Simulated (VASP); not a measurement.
# Si4Mo3 (I-43m) in VASP: single point with PBE

Aim: the single point of Si4Mo3 with PBE.

Program: VASP 6.6.1. These are calculated values, not measurements. Logs are shortened: lines on timing, memory, paths and dates and some standing lists are left out, and cuts for length are marked.

### Step 1. The cell of the first run

Symmetry: I-43m, No. 217, cubic system. Conventional cell: a = 6.020 Å, b = 6.020 Å, c = 6.020 Å, α = 90.00°, β = 90.00°, γ = 90.00°. Si (site symmetry 3m) has 6 Mo at 2.48 to 2.84 Å and 9 Si at 3.14 to 3.36 Å within 3.4 Å. Within 3.3 Å of Mo (site symmetry -42m) lie 8 Si at 2.48 to 2.84 Å and 4 Mo at 3.01 Å.

The cell was generated, and may not be a known phase.

### Step 2. Single point, PBE

File INCAR:

```
PREC     = Accurate       # precision mode
ENCUT    = 500            # plane-wave cutoff, eV
EDIFF    = 1E-6           # SCF threshold, eV
ISMEAR   = 0              # smearing method
SIGMA    = 0.2            # smearing width, eV
LREAL    = F              # projectors in reciprocal space
LASPH    = T              # aspherical terms in the spheres
NELM     = 120            # most SCF steps
ALGO     = Normal         # electronic algorithm
ISIF     = 2              # what is computed and relaxed
LWAVE    = F              # write WAVECAR
LCHARG   = F              # write CHGCAR
GGA      = PE             # functional
NBANDS   = 38             # bands
GGA_COMPAT= F
```

File KPOINTS:

```
regular mesh
0
Gamma
  4 4 4
```

File POSCAR:

```
Si4Mo3
1.0
   -3.0101377502      3.0101377502      3.0101377502
    3.0101377502     -3.0101377502      3.0101377502
    3.0101377502      3.0101377502     -3.0101377502
Si Mo
4 3
Direct
    0.3943595164      0.3943595164      0.3943595164
    0.0000000000      0.0000000000      0.6056404836
    0.0000000000      0.6056404836      0.0000000000
    0.6056404836      0.0000000000      0.0000000000
    0.0000000000      0.5000000000      0.5000000000
    0.5000000000      0.0000000000      0.5000000000
    0.5000000000      0.5000000000      0.0000000000
```

Potentials or basis: VASP PAW PBE potentials, release 64 (Si, Mo_sv).

Started as:

```sh
$ cat potpaw_PBE.64/Si/POTCAR potpaw_PBE.64/Mo_sv/POTCAR > POTCAR
$ mpirun -np 1 vasp_std > vasp.out
```

OUTCAR:

```text
PREC = Accurate
   ENCUT = 500
   EDIFF = 1E-6
   ISMEAR = 0
   LREAL = F
   LASPH = T
   NELM = 120
   ISIF = 2
   GGA = PE

 ion  position               nearest neighbor table
   1  0.394  0.394  0.394-   5 2.48   6 2.48   7 2.48   5 2.84   6 2.84   7 2.84   2 3.14   2 3.14
                             4 3.14   4 3.14   3 3.14   3 3.14
   2  0.000  0.000  0.606-   7 2.48   5 2.48   6 2.48   6 2.84   5 2.84   7 2.84   3 3.14   4 3.14
                             4 3.14   3 3.14   1 3.14   1 3.14
   3  0.000  0.606  0.000-   6 2.48   5 2.48   7 2.48   5 2.84   7 2.84   6 2.84   2 3.14   4 3.14
                             4 3.14   2 3.14   1 3.14   1 3.14
   4  0.606  0.000  0.000-   5 2.48   6 2.48   7 2.48   6 2.84   7 2.84   5 2.84   3 3.14   2 3.14
                             3 3.14   2 3.14   1 3.14   1 3.14
   5  0.000  0.500  0.500-   4 2.48   2 2.48   3 2.48   1 2.48   3 2.84   2 2.84   4 2.84   1 2.84
                             6 3.01   7 3.01   7 3.01   6 3.01
   6  0.500  0.000  0.500-   3 2.48   2 2.48   4 2.48   1 2.48   4 2.84   1 2.84   2 2.84   3 2.84
                             7 3.01   5 3.01   7 3.01   5 3.01
   7  0.500  0.500  0.000-   1 2.48   3 2.48   4 2.48   2 2.48   1 2.84   4 2.84   3 2.84   2 2.84
                             6 3.01   5 3.01   5 3.01   6 3.01

  LATTYP: Found a body centered cubic cell.
 ALAT       =     6.0202755004

  Lattice vectors:

 A1 = (  -3.0101377502,   3.0101377502,   3.0101377502)
 A2 = (   3.0101377502,  -3.0101377502,   3.0101377502)
 A3 = (   3.0101377502,   3.0101377502,  -3.0101377502)

Analysis of symmetry for initial positions (statically):
=====================================================================
 Subroutine PRICEL returns:
 Original cell was already a primitive cell.

 Routine SETGRP: Setting up the symmetry group for a
 body centered cubic supercell.

 Subroutine GETGRP returns: Found 24 space group operations
 (whereof 24 operations were pure point group operations)
 out of a pool of 48 trial point group operations.

The static configuration has the point symmetry T_d .

Analysis of symmetry for dynamics (positions and initial velocities):
=====================================================================
 Subroutine PRICEL returns:
 Original cell was already a primitive cell.

 Routine SETGRP: Setting up the symmetry group for a
 body centered cubic supercell.

 Subroutine GETGRP returns: Found 24 space group operations
 (whereof 24 operations were pure point group operations)
 out of a pool of 48 trial point group operations.

The dynamic configuration has the point symmetry T_d .

 Subroutine INISYM returns: Found 24 space group operations
 (whereof 24 operations are pure point group operations),
 and found     1 'primitive' translations

----------------------------------------------------------------------------------------

                                     Primitive cell

  volume of cell :     109.0986

  direct lattice vectors                    reciprocal lattice vectors
    -3.010137750  3.010137750  3.010137750     0.000000000  0.166105355  0.166105355
     3.010137750 -3.010137750  3.010137750     0.166105355  0.000000000  0.166105355
     3.010137750  3.010137750 -3.010137750     0.166105355  0.166105355  0.000000000

  length of vectors
     5.213711521  5.213711521  5.213711521     0.234908446  0.234908446  0.234908446

  position of ions in fractional coordinates (direct lattice)
     0.394359516  0.394359516  0.394359516
     0.000000000  0.000000000  0.605640484
     0.000000000  0.605640484  0.000000000
     0.605640484  0.000000000  0.000000000
     0.000000000  0.500000000  0.500000000
     0.500000000  0.000000000  0.500000000
     0.500000000  0.500000000  0.000000000

  ion indices of the primitive-cell ions
   primitive index   ion index
                 1           1
                 2           2
                 3           3
                 4           4
                 5           5
                 6           6
                 7           7

----------------------------------------------------------------------------------------

 KPOINTS: regular mesh

Automatic generation of k-mesh.
 Grid dimensions read from file:
 generate k-points for:    4    4    4

 Generating k-lattice:

  Cartesian coordinates                     Fractional coordinates (reciprocal lattice)
     0.000000000  0.041526339  0.041526339     0.250000000  0.000000000  0.000000000
     0.041526339  0.000000000  0.041526339     0.000000000  0.250000000  0.000000000
     0.041526339  0.041526339  0.000000000     0.000000000  0.000000000  0.250000000

  Length of vectors
     0.058727112  0.058727112  0.058727112

  Shift w.r.t. Gamma in fractional coordinates (k-lattice)
     0.000000000  0.000000000  0.000000000

 Subroutine IBZKPT returns following result:
 ===========================================

 Found      8 irreducible k-points:

 Following reciprocal coordinates:
            Coordinates               Weight
  0.000000  0.000000  0.000000      1.000000
  0.250000  0.000000  0.000000     12.000000
  0.500000  0.000000  0.000000      6.000000
  0.250000  0.250000  0.000000     24.000000
  0.250000  0.250000  0.250000      2.000000
 -0.250000  0.250000  0.250000      6.000000
  0.500000  0.500000  0.250000     12.000000
  0.500000  0.500000  0.500000      1.000000
   k-points           NKPTS =      8   k-points in BZ     NKDIM =      8   number of bands    NBANDS=     38
   number of dos      NEDOS =    301   number of ions     NIONS =      7
   total plane-waves  NPLWV =  64000
   dimension x,y,z NGX =    40 NGY =   40 NGZ =   40
   dimension x,y,z NGXF=    80 NGYF=   80 NGZF=   80
   ions per type =               4   3
   NGX,Y,Z   is equivalent  to a cutoff of  12.75, 12.75, 12.75 a.u.
   NGXF,Y,Z  is equivalent  to a cutoff of  25.51, 25.51, 25.51 a.u.
 SYSTEM =  unknown system
   PREC   = accura    normal or accurate (medium, high low for compatibility)
   ISTART =      0    job   : 0-new  1-cont  2-samecut
   ICHARG =      2    charge: 1-file 2-atom 10-const
   ISPIN  =      1    spin polarized calculation?
   LNONCOLLINEAR =      F non collinear calculations
   LSORBIT =      F    spin-orbit coupling
   LASPH  =      T    aspherical Exc in radial PAW
   ENCUT  =  500.0 eV  36.75 Ry    6.06 a.u.   9.51  9.51  9.51*2*pi/ulx,y,z
   NELM   =    120;   NELMIN=  2; NELMDL= -5     # of ELM steps
   EDIFF  = 0.1E-05   stopping-criterion for ELM
   LREAL  =      F    real-space projection
   EDIFFG = 0.1E-04   stopping-criterion for IOM
   NSW    =      0    number of steps for IOM
   IBRION =     -1    ionic relax: 0-MD 1-quasi-New 2-CG
   NFREE  =      0    steps in history (QN), initial steepest desc. (CG)
   ISIF   =      2    stress and relaxation
   ISYM   =      2    0-nonsym 1-usesym 2-fastsym
   POTIM  = 0.5000    time-step for ionic-motion
   TEBEG  =    0.0;   TEEND  =   0.0 temperature during run
   PSTRESS=    0.0 pullay stress
   NELECT =      58.0000    total number of electrons
   NUPDOWN=      -1.0000    fix difference up-down
   EMIN   =  10.00;   EMAX   =-10.00  energy-range for DOS
   EFERMI =   0.00;   METHOD = LEGACY
   ISMEAR =     0;   SIGMA  =   0.20  broadening in eV -4-tet -1-fermi 0-gaus
   EFERMI_NEDOS =   21; number of points for ismear=-14 and -15
   IALGO  =     38    algorithm
   IMIX   =      4    mixing-type and parameters
     AMIX     =   0.40;   BMIX     =  1.00
     AMIX_MAG =   1.60;   BMIX_MAG =  1.00
  volume/ion in A,a.u.               =      15.59       105.18
  Fermi-wavevector in a.u.,A,eV,Ry     =   1.326206  2.506167 23.930246  1.758823
  Thomas-Fermi vector in A             =   2.455610
   LORBIT       =      0    0 simple, 1 ext, 2 COOP (PROOUT), +10 PAW based schemes
   GGA     = PE    functional components
   LHFCALC =     F    Hartree Fock is set to
   AEXX    =    0.0000 exact exchange contribution
   IVDW    =     0    specifies the selected vdW correction
   LEPSILON=     F    determine dielectric tensor
   LRPA    =     F    only Hartree local field effects (RPA)
 non-spin polarized calculation
 Gauss-broadening in eV      SIGMA  =   0.20
  energy-cutoff  :      500.00
  volume of cell :      109.10
 maximum number of plane-waves:      2779
 NGX is ok and might be reduce to    40

 number of electron      58.0000009 magnetization

 Free energy of the ion-electron system (eV)
  ---------------------------------------------------
  ext. energy  EPLUGINS =         0.00000000
  ---------------------------------------------------
  free energy    TOTEN  =       -53.92624464 eV

  energy without entropy =      -53.76129192  energy(sigma->0) =      -53.84376828

 E-fermi :  10.3060     XC(G=0): -11.8722

 val. band max:       10.2322423606   @ k =  -0.2500   0.2500   0.2500
 cond. band min:      10.3134134710   @ k =   0.5000   0.0000   0.0000
 fundamental gap:      0.0811711104
 Fermi energy:        10.3059992142

 k-point     1 :       0.0000    0.0000    0.0000
  band No.  band energies     occupation
      1     -50.3301      2.00000
      2     -50.2731      2.00000
      3     -50.2731      2.00000
      4     -24.6995      2.00000
      5     -24.6995      2.00000
      6     -24.6995      2.00000
[... 30 lines left out ...]
     37      14.1359      0.00000
     38      14.1360      0.00000

 k-point     2 :       0.2500    0.0000    0.0000
  band No.  band energies     occupation
      1     -50.3227      2.00000
      2     -50.2804      2.00000
      3     -50.2733      2.00000
      4     -24.7007      2.00000
      5     -24.6431      2.00000
      6     -24.6395      2.00000
[... 30 lines left out ...]
     37      13.6335      0.00000
     38      14.0645      0.00000
[... 203 lines left out ...]
     37      14.3957      0.00000
     38      15.0590      0.00000

 k-point     8 :       0.5000    0.5000    0.5000
  band No.  band energies     occupation
      1     -50.3103      2.00000
      2     -50.3103      2.00000
      3     -50.2553      2.00000
      4     -24.7107      2.00000
      5     -24.7107      2.00000
      6     -24.7107      2.00000
[... 30 lines left out ...]
     37      13.7900      0.00000
     38      16.0031      0.00000

------------------------ aborting loop because EDIFF is reached ----------------------------------------

  FORCE on cell =-STRESS in cart. coord.  units (eV):
  Direction    XX          YY          ZZ          XY          YZ          ZX
  --------------------------------------------------------------------------------------
  -------------------------------------------------------------------------------------
  Total       -0.0749131     -0.0749131     -0.0749131     -0.0000000      0.0000000     -0.0000000
  in kB       -1.1001426     -1.1001426     -1.1001426     -0.0000000      0.0000000     -0.0000000
  external PRESSURE =      -1.1001426 kB  Pullay stress =       0.0000000 kB

 VOLUME and BASIS-vectors are now :
 -----------------------------------------------------------------------------
  energy-cutoff  :      500.00
  volume of cell :      109.10
      direct lattice vectors                 reciprocal lattice vectors
    -3.010137750  3.010137750  3.010137750     0.000000000  0.166105355  0.166105355
     3.010137750 -3.010137750  3.010137750     0.166105355  0.000000000  0.166105355
     3.010137750  3.010137750 -3.010137750     0.166105355  0.166105355  0.000000000

 POSITION                                       TOTAL-FORCE (eV/Angst)
 -----------------------------------------------------------------------------------
      1.18708      1.18708      1.18708        -0.020852     -0.020852     -0.020852
      1.82306      1.82306     -1.82306         0.020852      0.020852     -0.020852
      1.82306     -1.82306      1.82306         0.020852     -0.020852      0.020852
     -1.82306      1.82306      1.82306        -0.020852      0.020852      0.020852
      3.01014      0.00000      0.00000         0.000000     -0.000000      0.000000
      0.00000      3.01014      0.00000         0.000000     -0.000000      0.000000
      0.00000      0.00000      3.01014         0.000000     -0.000000      0.000000
 -----------------------------------------------------------------------------------
    total drift:                               -0.000001     -0.000001     -0.000001

  FREE ENERGIE OF THE ION-ELECTRON SYSTEM (eV)
  ---------------------------------------------------
  free  energy   TOTEN  =       -53.9262446448 eV

  energy  without entropy=      -53.7612919208  energy(sigma->0) =      -53.84376828
```

It took 36 s on 1 thread of AMD EPYC (Zen 3), shared host; peak memory 0.2 GiB.

Results:

```yaml
Free_energy: -53.9262 eV
Pressure: -0.1 GPa
Largest_force: 0.036 eV/Å
Band_gap_on_the_k_mesh: zero (bands 29 and 30 overlap by 1.08 eV)
```

Forces in eV/Å, atoms in the order of the input:
```
Si  -0.021 -0.021 -0.021
Si   0.021  0.021 -0.021
Si   0.021 -0.021  0.021
Si  -0.021  0.021  0.021
Mo   0.000  0.000  0.000
Mo   0.000  0.000  0.000
Mo   0.000  0.000  0.000
```

Caveat: the k points lie up to 0.37 Å⁻¹ apart, too coarse for converged energies and pressures of a metal.

The gap in the log of VASP goes by the Fermi energy; the results here count the filled bands.